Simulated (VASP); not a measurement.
# Sc2TiN3 (P-6m2) in VASP: relaxation of cell and atoms with PBE

Aim: the relaxation of cell and atoms of Sc2TiN3 with PBE.

All numbers are computed with VASP 6.6.1; they aren't measurements. Logs are shortened: lines on timing, memory, paths and dates and some standing lists are left out, and cuts for length are marked.

## 1. The cell of the first run

Symmetry: P-6m2, No. 187, hexagonal system. The conventional cell has a = 3.790 Å, b = 3.790 Å, c = 7.650 Å, α = 90.00°, β = 90.00°, γ = 120.00°. Within 3.9 Å of Sc (site symmetry 3m) lie 3 Ti at 2.90 Å and 9 N at 2.90 to 2.91 Å and 8 Sc at 3.79 to 3.83 Å. Within 3.0 Å of Ti (site symmetry -6m2) lie 3 N at 2.19 Å and 6 Sc at 2.90 Å. N (site symmetry -6m2) has 3 N at 2.19 Å and 6 Sc at 2.91 Å within 3.0 Å. N (site symmetry -6m2) has 3 Ti at 2.19 Å and 6 Sc at 2.90 Å within 3.0 Å. Within 3.0 Å of N (site symmetry -6m2) lie 3 N at 2.19 Å and 6 Sc at 2.91 Å.

The cell was generated, and may not be a known phase.

## 2. Relaxation of cell and atoms, PBE, collinear spin

Input file INCAR:

```
PREC = Accurate
ENCUT = 600
EDIFF = 1E-7
ISMEAR = 0
SIGMA = 0.15
LREAL = F
LASPH = T
NELM = 200
ALGO = Normal
ISIF = 3
LWAVE = F
LCHARG = F
ISPIN = 2
MAGMOM = 0 0 1 0 0 0
LORBIT = 11
LMAXMIX = 4
GGA = PE
IBRION = 2
NSW = 36
EDIFFG = -0.08
GGA_COMPAT = F
NELMIN = 4
```

Input file KPOINTS:

```
regular mesh
0
Gamma
  4 4 2
```

Input file POSCAR:

```
Sc2TiN3
1.0
    3.7903064800      0.0000000000      0.0000000000
   -1.8951532400      3.2825017000      0.0000000000
    0.0000000000      0.0000000000      7.6503777700
Sc Ti N
2 1 3
Direct
    0.6666666700      0.3333333300      0.2494100000
    0.6666666700      0.3333333300      0.7505900000
    0.0000000000      0.0000000000      0.0000000000
    0.0000000000      0.0000000000      0.5000000000
    0.3333333300      0.6666666700      0.0000000000
    0.3333333300      0.6666666700      0.5000000000
```

Potentials or basis: VASP PAW PBE potentials, release 64 (Sc_sv, Ti_sv, N).

On the command line:

```sh
$ cat potpaw_PBE.64/Sc_sv/POTCAR potpaw_PBE.64/Ti_sv/POTCAR potpaw_PBE.64/N/POTCAR > POTCAR
$ mpirun -np 1 vasp_std > vasp.out
```

OUTCAR:

```text
PREC = Accurate
   ENCUT = 600
   EDIFF = 1E-7
   ISMEAR = 0
   LREAL = F
   LASPH = T
   NELM = 200
   ISIF = 3
   ISPIN = 2
   LORBIT = 11
   GGA = PE
   IBRION = 2
   NSW = 36
   EDIFFG = -0.08
   NELMIN = 4

 ion  position               nearest neighbor table
   1  0.667  0.333  0.249-   3 2.90   3 2.90   3 2.90
   2  0.667  0.333  0.751-   3 2.90   3 2.90   3 2.90
   3  0.000  0.000  0.000-   5 2.19   5 2.19   5 2.19   1 2.90   2 2.90   2 2.90   1 2.90   2 2.90
                             1 2.90
   4  0.000  0.000  0.500-
   5  0.333  0.667  0.000-   3 2.19   3 2.19   3 2.19
   6  0.333  0.667  0.500-

  LATTYP: Found a hexagonal cell.
 ALAT       =     3.7903064800
 C/A-ratio  =     2.0184061132

  Lattice vectors:

 A1 = (   3.7903064800,   0.0000000000,   0.0000000000)
 A2 = (  -1.8951532400,   3.2825017000,   0.0000000000)
 A3 = (   0.0000000000,   0.0000000000,   7.6503777700)

Analysis of symmetry for initial positions (statically):
=====================================================================
 Subroutine PRICEL returns:
 Original cell was already a primitive cell.

 Routine SETGRP: Setting up the symmetry group for a
 hexagonal supercell.

 Subroutine GETGRP returns: Found 12 space group operations
 (whereof 12 operations were pure point group operations)
 out of a pool of 24 trial point group operations.

The static configuration has the point symmetry D_3h.

Analysis of symmetry for dynamics (positions and initial velocities):
=====================================================================
 Subroutine PRICEL returns:
 Original cell was already a primitive cell.

 Routine SETGRP: Setting up the symmetry group for a
 hexagonal supercell.

 Subroutine GETGRP returns: Found 12 space group operations
 (whereof 12 operations were pure point group operations)
 out of a pool of 24 trial point group operations.

The dynamic configuration has the point symmetry D_3h.

Analysis of structural, dynamic, and magnetic symmetry:
=====================================================================
 Subroutine PRICEL returns:
 Original cell was already a primitive cell.

 Routine SETGRP: Setting up the symmetry group for a
 hexagonal supercell.

 Subroutine GETGRP returns: Found 12 space group operations
 (whereof 12 operations were pure point group operations)
 out of a pool of 24 trial point group operations.

The overall configuration has the point symmetry D_3h.
[... 117 lines left out ...]
   AEXX    =    0.0000 exact exchange contribution
   IVDW    =     0    specifies the selected vdW correction
   LEPSILON=     F    determine dielectric tensor
   LRPA    =     F    only Hartree local field effects (RPA)
 conjugate gradient relaxation of ions
 spin polarized calculation
 Gauss-broadening in eV      SIGMA  =   0.15
  energy-cutoff  :      600.00
  volume of cell :       95.18
 maximum number of plane-waves:      3195
   NGX = 15   NGY = 15   NGZ = 31

--------------------------------------- Ionic step        1  -------------------------------------------

 number of electron      48.9999994 magnetization       1.4101260

 Free energy of the ion-electron system (eV)
  ---------------------------------------------------
  ext. energy  EPLUGINS =         0.00000000
  ---------------------------------------------------
  free energy    TOTEN  =       -41.53245104 eV

  energy without entropy =      -41.48191911  energy(sigma->0) =      -41.50718507

------------------------ aborting loop because EDIFF is reached ----------------------------------------

  FORCE on cell =-STRESS in cart. coord.  units (eV):
  Direction    XX          YY          ZZ          XY          YZ          ZX
  --------------------------------------------------------------------------------------
  -------------------------------------------------------------------------------------
  Total      -13.8199007    -13.8199007     -8.0601030      0.0000000      0.0000000     -0.0000000
  in kB     -232.6233659   -232.6233660   -135.6716181      0.0000000      0.0000000     -0.0000000
  external PRESSURE =    -200.3061167 kB  Pullay stress =       0.0000000 kB
[... 101 lines left out ...]
  FREE ENERGIE OF THE ION-ELECTRON SYSTEM (eV)
  ---------------------------------------------------
  free  energy   TOTEN  =       -44.3544942987 eV

  energy  without entropy=      -44.3186820932  energy(sigma->0) =      -44.33658820

[... ionic steps 4 to 11 ...]

--------------------------------------- Ionic step       12  -------------------------------------------

 number of electron      49.0000005 magnetization       0.0003437

 number of electron      49.0000005 magnetization      -0.0007994
[... 79 lines left out ...]
 number of electron      49.0000003 magnetization      -0.0047415

 number of electron      49.0000003 magnetization       0.0005900

 Free energy of the ion-electron system (eV)
  ---------------------------------------------------
  ext. energy  EPLUGINS =         0.00000000
  ---------------------------------------------------
  free energy    TOTEN  =       -46.92250566 eV

  energy without entropy =      -46.86208110  energy(sigma->0) =      -46.89229338

 E-fermi :   6.0982     XC(G=0): -11.0083

 val. band max:        6.0957220120   @ k =   0.0000   0.0000   0.0000
 cond. band min:       6.1730485460   @ k =   0.5000   0.0000   0.5000
 fundamental gap:      0.0773265340
 Fermi energy:         6.0982434963

 spin component 1

 k-point     1 :       0.0000    0.0000    0.0000
  band No.  band energies     occupation
      1     -51.1099      1.00000
      2     -43.2579      1.00000
      3     -43.1211      1.00000
      4     -27.4339      1.00000
      5     -27.4339      1.00000
      6     -27.2035      1.00000
[... 253 lines left out ...]
     29       7.9948      0.00000
     30       8.1681      0.00000
 Fermi energy:         6.0982434963

 spin component 2

 k-point     1 :       0.0000    0.0000    0.0000
  band No.  band energies     occupation
      1     -51.1098      1.00000
      2     -43.2578      1.00000
      3     -43.1210      1.00000
      4     -27.4338      1.00000
      5     -27.4338      1.00000
      6     -27.2033      1.00000
[... 286 lines left out ...]
  FREE ENERGIE OF THE ION-ELECTRON SYSTEM (eV)
  ---------------------------------------------------
  free  energy   TOTEN  =       -46.9225056614 eV

  energy  without entropy=      -46.8620810990  energy(sigma->0) =      -46.89229338

 reached required accuracy - stopping structural energy minimisation

 total charge

# of ion       s       p       d       tot
------------------------------------------
    1        2.179   6.143   1.211   9.533
    2        2.179   6.143   1.211   9.533
    3        2.220   6.167   1.993  10.379
    4        1.323   2.222   0.000   3.545
    5        1.283   2.388   0.000   3.671
    6        1.326   2.218   0.000   3.544
--------------------------------------------------
tot         10.510  25.281   4.414  40.204

 magnetization (x)

# of ion       s       p       d       tot
------------------------------------------
    1        0.000   0.000   0.000   0.000
    2        0.000   0.000   0.000   0.000
    3       -0.000   0.000   0.000   0.000
    4        0.000   0.000   0.000   0.000
    5        0.000   0.000   0.000   0.000
    6        0.000   0.000   0.000   0.000
--------------------------------------------------
tot          0.000   0.000   0.000   0.000
```

OSZICAR:

```text
N       E                     dE             d eps       ncg     rms          rms(c)
DAV:   1     0.806304506073E+03    0.80630E+03   -0.24899E+04   960   0.195E+03
DAV:   2     0.708657176930E+02   -0.73544E+03   -0.72532E+03  1040   0.657E+02
DAV:   3    -0.383424731639E+02   -0.10921E+03   -0.10557E+03  1710   0.235E+02
DAV:   4    -0.509210038943E+02   -0.12579E+02   -0.11437E+02  1688   0.612E+01
[... 264 lines left out ...]
DAV:  12    -0.469225076820E+02   -0.20543E-06   -0.59147E-08   648   0.221E-03    0.434E-03
DAV:  13    -0.469225067054E+02    0.97663E-06   -0.84703E-07  1130   0.484E-03    0.380E-03
DAV:  14    -0.469225056124E+02    0.10930E-05   -0.62597E-06  1204   0.112E-02    0.182E-03
DAV:  15    -0.469225056614E+02   -0.49027E-07   -0.88080E-07  1268   0.620E-03
  14 F= -.46922506E+02 E0= -.46892293E+02  d E =-.175356E-02  mag=    -0.0002
```

CONTCAR:

```text
Sc2TiN3
   1.00000000000000
     3.4055335425390405    0.0000000000000000    0.0000000000000000
    -1.7027667712695203    2.9492785614002330   -0.0000000000000000
     0.0000000000000000    0.0000000000000000    8.0356619665493980
  Sc              Ti              N
     2     1     3
Direct
     0.6666666699999979    0.3333333300000021    0.3391390045154622
     0.6666666699999979    0.3333333300000021    0.6608609954845378
     0.0000000000000000    1.0000000000000000    0.0000000000000000
     0.0000000000000000    0.0000000000000000    0.5000000000000000
     0.3333333300000021    0.6666666699999979    0.0000000000000000
     0.3333333300000021    0.6666666699999979    0.5000000000000000

  0.00000000E+00  0.00000000E+00  0.00000000E+00
  0.00000000E+00  0.00000000E+00  0.00000000E+00
  0.00000000E+00  0.00000000E+00  0.00000000E+00
  0.00000000E+00  0.00000000E+00  0.00000000E+00
  0.00000000E+00  0.00000000E+00  0.00000000E+00
  0.00000000E+00  0.00000000E+00  0.00000000E+00
```

It took 16 min on 1 thread of Oxide Virtual Turin-like, shared host; peak memory 0.28 GiB.

Results:

| Property | Result |
| --- | --- |
| Free energy | -46.9225 eV |
| Relaxed volume | 13.45 Å³/atom |
| Relaxed cell | a = 3.406 Å, b = 3.406 Å, c = 8.036 Å, α = 90.00°, β = 90.00°, γ = 120.00° |
| Space group after relaxing (to 0.1 Å) | P-6m2 (No. 187) |
| Energy gained by relaxing | 898.3 meV/atom |
| Ionic steps | 14 |
| Pressure after relaxing | -0.6 GPa |
| Largest force after relaxing | 0.079 eV/Å |
| Net moment | 0.00 μB per cell |
| Valence electrons inside the program's atomic spheres | Sc 9.53; Ti 10.38; N 3.54, 3.67 (each value once) |

Forces on the atoms (eV/Å):
```
Sc   0.000  0.000  0.079
Sc   0.000  0.000 -0.079
Ti   0.000  0.000  0.000
N    0.000  0.000  0.000
N    0.000  0.000  0.000
N    0.000  0.000  0.000
```

Step by step:
| step | energy change (eV) | largest force (eV/Å) | pressure (GPa) | volume (Å³) |
| --- | --- | --- | --- | --- |
| 1 | 0.0000 | 3.1598 | -20.03 | 95.18 |
| 2 | -2.8216 | 4.1445 | 6.69 | 70.33 |
| 3 | -2.8220 | 4.1594 | 9.36 | 69.27 |
| 4 | -4.3093 | 1.5871 | 19.05 | 66.55 |
| 5 | -4.3414 | 0.2497 | 23.13 | 65.99 |
| 6 | -4.9051 | 1.8666 | -2.57 | 81.11 |
| 7 | -5.0309 | 1.3764 | 3.76 | 75.93 |
| 8 | -5.3083 | 1.0100 | -3.52 | 80.45 |
| 9 | -5.3282 | 0.6499 | -2.30 | 79.48 |
| 10 | -5.3631 | 0.3248 | 2.31 | 78.05 |
| 11 | -5.3655 | 0.3927 | 1.35 | 78.33 |
| 12 | -5.3829 | 0.1431 | 0.95 | 79.13 |
| 13 | -5.3883 | 0.0979 | 0.67 | 79.85 |
| 14 | -5.3901 | 0.0786 | -0.58 | 80.71 |

Final structure:
```
Sc Ti N
1.0
     3.40553    0.00000    0.00000
    -1.70277    2.94928    0.00000
     0.00000    0.00000    8.03566
Sc Ti N
2 1 3
Cartesian
  1.7028 0.9831 2.7252
  1.7028 0.9831 5.3105
  -1.7028 2.9493 0.0000
  0.0000 0.0000 4.0178
  0.0000 1.9662 0.0000
  0.0000 1.9662 4.0178
```

Caveat: the k points lie up to 0.53 Å⁻¹ apart in the final cell; the volume moved by over 15 % at a fixed basis, so the end points are rough; the relaxation stopped at a loose force limit of 0.08 eV/Å, so its end isn't a converged minimum.
